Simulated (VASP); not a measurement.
# Mo (Im-3m) in VASP: single point with PBEsol

Aim: the single point of Mo with PBEsol.

Program: VASP 6.6.1. These are calculated values, not measurements. Logs are shortened: lines on timing, memory, paths and dates and some standing lists are left out, and cuts for length are marked.

### Step 1. The cell of the first run

It takes space group Im-3m (No. 229, cubic). The conventional cell has a = 3.129 Å, b = 3.129 Å, c = 3.129 Å, α = 90.00°, β = 90.00°, γ = 90.00°. Within 3.6 Å of Mo (site symmetry m-3m) lie 14 Mo at 2.71 to 3.13 Å.

### Step 2. Single point, PBEsol

Input file INCAR:

```
  PREC = Accurate
  ENCUT = 500
  EDIFF = 1E-6
  ISMEAR = 0
  SIGMA = 0.1
  LREAL = False
  LASPH = True
  NELM = 120
  ALGO = Normal
  ISIF = 2
  LWAVE = False
  LCHARG = True
  GGA = PS
  LELF = True
  LVHAR = True
  NBANDS = 13
  GGA_COMPAT = False
```

Input file KPOINTS:

```
Automatic mesh
0
Gamma
  18 18 18
```

Input file POSCAR:

```
Mo
1.0
   -1.5646624486      1.5646624486      1.5646624486
    1.5646624486     -1.5646624486      1.5646624486
    1.5646624486      1.5646624486     -1.5646624486
Mo
1
Direct
    0.0000000000      0.0000000000      0.0000000000
```

Potentials or basis: VASP PAW PBE potentials, release 64 (Mo_sv).

Started as:

```sh
cat potpaw_PBE.64/Mo_sv/POTCAR > POTCAR
mpirun -np 1 vasp_std > vasp.out
```

OUTCAR:

```text
PREC = Accurate
   ENCUT = 500
   EDIFF = 1E-6
   ISMEAR = 0
   LREAL = False
   LASPH = True
   NELM = 120
   ISIF = 2
   GGA = PS

 ion  position               nearest neighbor table
   1  0.000  0.000  0.000-

  LATTYP: Found a body centered cubic cell.
 ALAT       =     3.1293248972

  Lattice vectors:

 A1 = (  -1.5646624486,   1.5646624486,   1.5646624486)
 A2 = (   1.5646624486,  -1.5646624486,   1.5646624486)
 A3 = (   1.5646624486,   1.5646624486,  -1.5646624486)

Analysis of symmetry for initial positions (statically):
=====================================================================
 Subroutine PRICEL returns:
 Original cell was already a primitive cell.

 Routine SETGRP: Setting up the symmetry group for a
 body centered cubic supercell.

 Subroutine GETGRP returns: Found 48 space group operations
 (whereof 48 operations were pure point group operations)
 out of a pool of 48 trial point group operations.

The static configuration has the point symmetry O_h .

Analysis of symmetry for dynamics (positions and initial velocities):
=====================================================================
 Subroutine PRICEL returns:
 Original cell was already a primitive cell.

 Routine SETGRP: Setting up the symmetry group for a
 body centered cubic supercell.

 Subroutine GETGRP returns: Found 48 space group operations
 (whereof 48 operations were pure point group operations)
 out of a pool of 48 trial point group operations.

The dynamic configuration has the point symmetry O_h .

 Subroutine INISYM returns: Found 48 space group operations
 (whereof 48 operations are pure point group operations),
 and found     1 'primitive' translations

----------------------------------------------------------------------------------------

                                     Primitive cell

  volume of cell :      15.3222

  direct lattice vectors                    reciprocal lattice vectors
    -1.564662449  1.564662449  1.564662449     0.000000000  0.319557743  0.319557743
     1.564662449 -1.564662449  1.564662449     0.319557743  0.000000000  0.319557743
     1.564662449  1.564662449 -1.564662449     0.319557743  0.319557743  0.000000000

  length of vectors
     2.710074858  2.710074858  2.710074858     0.451922894  0.451922894  0.451922894

[... 77 lines left out ...]
   NELM   =    120;   NELMIN=  2; NELMDL= -5     # of ELM steps
   EDIFF  = 0.1E-05   stopping-criterion for ELM
   LREAL  =      F    real-space projection
   EDIFFG = 0.1E-04   stopping-criterion for IOM
   NSW    =      0    number of steps for IOM
   IBRION =     -1    ionic relax: 0-MD 1-quasi-New 2-CG
   NFREE  =      0    steps in history (QN), initial steepest desc. (CG)
   ISIF   =      2    stress and relaxation
   ISYM   =      2    0-nonsym 1-usesym 2-fastsym
   POTIM  = 0.5000    time-step for ionic-motion
   TEBEG  =    0.0;   TEEND  =   0.0 temperature during run
   PSTRESS=    0.0 pullay stress
   NELECT =      14.0000    total number of electrons
   NUPDOWN=      -1.0000    fix difference up-down
   EMIN   =  10.00;   EMAX   =-10.00  energy-range for DOS
   EFERMI =   0.00;   METHOD = LEGACY
   ISMEAR =     0;   SIGMA  =   0.10  broadening in eV -4-tet -1-fermi 0-gaus
   EFERMI_NEDOS =   21; number of points for ismear=-14 and -15
   IALGO  =     38    algorithm
   IMIX   =      4    mixing-type and parameters
     AMIX     =   0.40;   BMIX     =  1.00
     AMIX_MAG =   1.60;   BMIX_MAG =  1.00
  volume/ion in A,a.u.               =      15.32       103.40
  Fermi-wavevector in a.u.,A,eV,Ry     =   1.588584  3.001988 34.335651  2.523599
  Thomas-Fermi vector in A             =   2.687565
   LORBIT       =      0    0 simple, 1 ext, 2 COOP (PROOUT), +10 PAW based schemes
   GGA     = PS    functional components
   LHFCALC =     F    Hartree Fock is set to
   AEXX    =    0.0000 exact exchange contribution
   IVDW    =     0    specifies the selected vdW correction
   LEPSILON=     F    determine dielectric tensor
   LRPA    =     F    only Hartree local field effects (RPA)
 non-spin polarized calculation
 Gauss-broadening in eV      SIGMA  =   0.10
  energy-cutoff  :      500.00
  volume of cell :       15.32
 maximum number of plane-waves:       402
   NGX =  9   NGY =  9   NGZ =  9

 number of electron      13.9999998 magnetization

 Free energy of the ion-electron system (eV)
  ---------------------------------------------------
  ext. energy  EPLUGINS =         0.00000000
  ---------------------------------------------------
  free energy    TOTEN  =       -11.77796842 eV

  energy without entropy =      -11.77565507  energy(sigma->0) =      -11.77681175

 E-fermi :  12.8085     XC(G=0): -13.6419

 val. band max:       12.8070358218   @ k =  -0.3889   0.4444   0.2778
 cond. band min:      12.8128683971   @ k =   0.3889   0.1111   0.0000
 fundamental gap:      0.0058325754
 Fermi energy:        12.8084538681

 k-point     1 :       0.0000    0.0000    0.0000
  band No.  band energies     occupation
      1     -48.4077      2.00000
      2     -21.6470      2.00000
      3     -21.6470      2.00000
      4     -21.6470      2.00000
      5       5.4384      2.00000
      6      11.3833      2.00000
      7      11.3833      2.00000
      8      11.3833      2.00000
      9      14.4730      0.00000
     10      14.4730      0.00000
     11      27.6262      0.00000
     12      27.6262      0.00000
     13      27.6262      0.00000
[... 354 lines left out ...]
  band No.  band energies     occupation
      1     -48.1185      2.00000
      2     -23.0563      2.00000
      3     -22.1664      2.00000
      4     -21.7256      2.00000
      5       7.7420      2.00000
      6       9.4453      2.00000
      7      12.8129      0.95022
      8      14.3892      0.00000
      9      15.5674      0.00000
     10      18.3552      0.00000
     11      24.7534      0.00000
     12      25.6556      0.00000
     13      30.0139      0.00000

 [... further k-points ...]
[... 5 lines left out ...]
  --------------------------------------------------------------------------------------
  -------------------------------------------------------------------------------------
  Total        0.0552280      0.0552280      0.0552280      0.0000000      0.0000000     -0.0000000
  in kB        5.7749497      5.7749497      5.7749497      0.0000000      0.0000000     -0.0000000
  external PRESSURE =       5.7749497 kB  Pullay stress =       0.0000000 kB

 VOLUME and BASIS-vectors are now :
 -----------------------------------------------------------------------------
  energy-cutoff  :      500.00
  volume of cell :       15.32
      direct lattice vectors                 reciprocal lattice vectors
    -1.564662449  1.564662449  1.564662449     0.000000000  0.319557743  0.319557743
     1.564662449 -1.564662449  1.564662449     0.319557743  0.000000000  0.319557743
     1.564662449  1.564662449 -1.564662449     0.319557743  0.319557743  0.000000000

 POSITION                                       TOTAL-FORCE (eV/Angst)
 -----------------------------------------------------------------------------------
      0.00000      0.00000      0.00000         0.000000      0.000000      0.000000
 -----------------------------------------------------------------------------------
    total drift:                                0.000000      0.000000      0.000000

  FREE ENERGIE OF THE ION-ELECTRON SYSTEM (eV)
  ---------------------------------------------------
  free  energy   TOTEN  =       -11.7779684181 eV

  energy  without entropy=      -11.7756550738  energy(sigma->0) =      -11.77681175
```

stdout:

```text
POSCAR found type information on POSCAR Mo
 POSCAR found :  1 types and       1 ions
 scaLAPACK will be used
 -----------------------------------------------------------------------------
|                                                                             |
|                                                                             |
|     You enforced a specific xc type in the INCAR file but a different       |
|     I HOPE YOU KNOW WHAT YOU ARE DOING!                                     |
|                                                                             |
 -----------------------------------------------------------------------------

 LDA part: xc-table for (Slater+PW92), standard interpolation
 POSCAR, INCAR and KPOINTS ok, starting setup
 FFT: planning ... GRIDC
 FFT: planning ... GRID_SOFT
 FFT: planning ... GRID
 WAVECAR not read
 entering main loop
```

Wall time 28 s (1 thread of Intel Xeon (Emerald Rapids), shared host); peak memory 0.15 GiB.

Results:

| Item | Value |
| --- | --- |
| Free energy | -11.7780 eV |
| Pressure | 0.6 GPa |
| Band gap on the k mesh | zero (bands 7 and 8 overlap by 5.53 eV) |

Levels at points of the mesh, in eV from the Fermi level:
```csv
k point,band 4,band 5,band 6,band 7,band 8,band 9,band 10,band 11
"(0.00, 0.00, 0.00)",-34.46,-7.37,-1.43,-1.43,-1.43,1.66,1.66,14.82
"(0.50, 0.00, 0.00)",-34.47,-5.49,-3.53,1.66,1.71,2.36,4.90,11.93
"(0.50, 0.50, 0.50)",-35.49,-5.64,-5.64,4.11,4.11,4.11,9.16,9.16
```

Caveat: the PAW data sets were made with another functional, which shifts forces and pressure a little.
